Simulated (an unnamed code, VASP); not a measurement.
One calculation of ScPt, two programs

File POSCAR:

```
ScPt
1.0
    3.2700005299      0.0000000000      0.0000000000
    0.0000000000      3.2700005299      0.0000000000
    0.0000000000      0.0000000000      3.2700005299
Sc Pt
1 1
Direct
    0.0000000000      0.0000000000      0.0000000000
    0.5000000000      0.5000000000      0.5000000000
```

The input INCAR.step1:

```
SYSTEM = ScPt
ALGO     = Normal         ! electronic algorithm
EDIFF    = 1E-5           ! SCF threshold, eV
ENCUT    = 550            ! plane-wave cutoff, eV
GGA      = PE             ! functional
GGA_COMPAT= .False.      
ISMEAR   = 1              ! smearing method
LASPH    = .True.         ! aspherical terms in the spheres
LCHARG   = .False.        ! write CHGCAR
LDAU     = .True.         ! DFT+U
LDAUJ    = 0 0          
LDAUL    = -1 2           ! shell
LDAUTYPE = 2            
LDAUU    = 0 4            ! U, eV
LMAXMIX  = 4              ! l up to which the mixer works
LREAL    = .False.        ! projectors in reciprocal space
LWAVE    = .True.         ! write WAVECAR
NBANDS   = 18             ! bands
NELM     = 200            ! most SCF steps
PREC     = Accurate       ! precision mode
SIGMA    = 0.01           ! smearing width, eV
```

The input INCAR.step2:

```
SYSTEM = ScPt
ALGO     = Normal         ! electronic algorithm
EDIFF    = 1E-6           ! SCF threshold, eV
ENCUT    = 550            ! plane-wave cutoff, eV
GGA_COMPAT= .False.      
ISIF     = 2              ! what is computed and relaxed
ISMEAR   = 1              ! smearing method
ISTART   = 1            
LASPH    = .True.         ! aspherical terms in the spheres
LCHARG   = .False.        ! write CHGCAR
LDAU     = .True.         ! DFT+U
LDAUJ    = 0 0          
LDAUL    = -1 2           ! shell
LDAUPRINT= 1            
LDAUTYPE = 2            
LDAUU    = 0 4            ! U, eV
LMAXMIX  = 4              ! l up to which the mixer works
LMIXTAU  = .True.       
LREAL    = .False.        ! projectors in reciprocal space
LWAVE    = .False.        ! write WAVECAR
METAGGA  = R2SCAN         ! meta-GGA
NBANDS   = 18             ! bands
NELM     = 200            ! most SCF steps
PREC     = Accurate       ! precision mode
SIGMA    = 0.01           ! smearing width, eV
```

KPOINTS

```
k-points
0
Gamma
  10 10 10
  0 0 0
```

Input for the unnamed code:

```yaml
crystal:
  lattice:
    - [3.2700005299, 0.0, 0.0]
    - [0.0, 3.2700005299, 0.0]
    - [0.0, 0.0, 3.2700005299]
  atoms:
    - { symbol: Sc, position: [0.0, 0.0, 0.0] }
    - { symbol: Pt, position: [0.5, 0.5, 0.5] }
basis:
  ecutwfc: "800 eV"
  ecutrho_ratio: 4
kpoints:
  mp_grid: { grid: [10, 10, 10] }
hamiltonian:
  xc: r2scan
  hubbard: { sites: [{ species: Pt, l: d, u_eff: 4.0 }], double_counting: fll }
scf:
  occupations: { method: cold, width: 0.01 }
output:
  forces: true
  stress: true
  write_density: true
  write_potential: true
  elf: true
  volumetric_format: npy
```

Alike in both runs: task single point; functional r2SCAN; k mesh 10 × 10 × 10; no spin polarisation; Hubbard terms Pt d U = 4.0 eV.

|  | VASP | unnamed code |
| --- | --- | --- |
| version | VASP 6.6.1 | unnamed code |
| potentials or method | VASP PAW PBE potentials, release 64 (Sc_sv, Pt) | scalar-relativistic, plane waves, PAW |
| plane-wave cutoff (eV) | 550 | 800 |
| occupations | methfessel-paxton of order 1, width 0.01 eV | cold, width 0.01 eV |
| valence electrons in the cell | 21 | 29 |

VASP gave:

```
gap on the k mesh at the Fermi level (eV) : none
pressure (GPa)                            : -0.2
```

Task: Estimate the unnamed code's values.

Result: gap on the k mesh at the Fermi level (eV): none; pressure (GPa): 5.0.

VASP's potentials were made for PBE, not for r2SCAN. The programs project onto different local orbitals, so the same U acts differently, and such runs can settle in different states. A gap of «none» marks a metal or a gap that the smearing closes. VASP's potentials hold 21 valence electrons a cell and the unnamed code's 29, so a difference there can come from the potentials and not from the codes. The unnamed code's warnings: filled band counts differ across k points.

Neither program's run includes spin-orbit coupling.

How long it took:

- unnamed code: 2.3 s of wall time on 4 threads of an Intel Xeon 6975P-C (Granite Rapids), started by `dft run input.yaml --threads 4 --pin off --max-ram 9216MiB --backend cpu --events-out ev --progress --plain --runs-dir out`.

Each run was timed once on a shared host, so it is rough. A run may also have computed things that aren't shown. The unnamed code was a development build. These times show the scale of the cost.
